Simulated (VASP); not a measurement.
MgF2:

```xyz
6
Lattice="4.6976 0.0000 0.0000 0.0000 4.6976 0.0000 0.0000 0.0000 3.0930" Properties=species:S:1:pos:R:3 pbc="T T T"
Mg    2.3488    2.3488    1.5465
Mg    0.0000    0.0000    0.0000
F     3.2715    3.2715    0.0000
F     3.7748    0.9228    1.5465
F     1.4260    1.4260    0.0000
F     0.9228    3.7748    1.5465
```

| Item | Value |
| --- | --- |
| Program | VASP 6.6.1 |
| Task | relaxation of cell and atoms |
| Functional | r2SCAN |
| Potentials or basis | VASP PAW PBE potentials, release 64 (Mg, F) |
| Cutoff | 660 eV |
| k mesh | 6 × 6 × 8 |
| Occupations | fermi-dirac, width 0.02 eV |
| Spin | no spin polarisation |

At the start: pressure -6.0 GPa; volume 11.38 Å³/atom.

Question: How do energy, volume and symmetry change on relaxing?

Answer: Over 5 steps the energy falls by 13.1 meV/atom and the volume is 10.70 Å³/atom (-5.9 %); space group P4_2/mnm (No. 136, to 0.1 Å) before and after.

Step by step:
| step | energy change (eV) | largest force (eV/Å) | pressure (GPa) | volume (Å³) |
| --- | --- | --- | --- | --- |
| 1 | 0.0000 | 0.0354 | -5.95 | 68.25 |
| 2 | -0.0772 | 0.0933 | 0.27 | 64.16 |
| 3 | -0.0773 | 0.0873 | -0.03 | 64.33 |
| 4 | -0.0786 | 0.0333 | -0.01 | 64.26 |
| 5 | -0.0788 | 0.0005 | 0.02 | 64.22 |

Final structure:
```
Mg F
1.0
     4.60130    0.00000    0.00000
     0.00000    4.60130    0.00000
     0.00000    0.00000    3.03319
Mg F
2 4
Direct
  0.50000 0.50000 0.50000
  0.00000 0.00000 0.00000
  0.69720 0.69720 0.00000
  0.80280 0.19720 0.50000
  0.30280 0.30280 0.00000
  0.19720 0.80280 0.50000
```

Caveat: the PAW data sets were made with another functional, which shifts forces and pressure a little.

Cost: the r2SCAN cell relaxation behind this (6 atoms in its input) took 32 min on one MPI rank of virtual AMD Turin. The command was `mpirun -np 1 vasp_std > vasp.out`. The host was shared with other jobs, which can slow a run.
